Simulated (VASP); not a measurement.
The system is Fe.

```
CELL_PARAMETERS angstrom
-1.43330 1.43330 1.43330
1.43330 -1.43330 1.43330
1.43330 1.43330 -1.43330
ATOMIC_POSITIONS crystal
Fe 0.00000 0.00000 0.00000
```

Program: VASP 6.6.1. Alike in all runs: task single point; level PBE; potentials or basis VASP PAW PBE potentials, release 64 (Fe); cell as given; k mesh 13 × 13 × 13; cutoff (eV) 600; smearing gaussian 0.05 eV.

Order these runs on this cell by their pressure, lowest first.
A. spin collinear, ferromagnetic start; fixed moment (μB) 3.51
B. spin collinear, ferromagnetic start; fixed moment (μB) 3.01
C. spin collinear, zero start; fixed moment (μB) 0.0
D. spin collinear, ferromagnetic start; fixed moment (μB) 1.5

C (-24.1 GPa), D (-16.4 GPa), B (13.7 GPa), A (32.2 GPa).

Caveats: the total moment is fixed, so each spin has its own Fermi level and the state may be an excited one (at least some runs); the cell stands under tension (at least some runs); the cell stands under pressure (at least some runs); the total moment is fixed, so each spin has its own Fermi level (at least some runs).

Run times: 4 timed runs behind this (PBE single point) took 22 to 27 s of wall time each, on one MPI rank of Intel Xeon (Emerald Rapids) or Intel Xeon 8481C. Launch command: `mpirun -np 1 vasp_std > vasp.out`. The hosts were shared with other jobs.
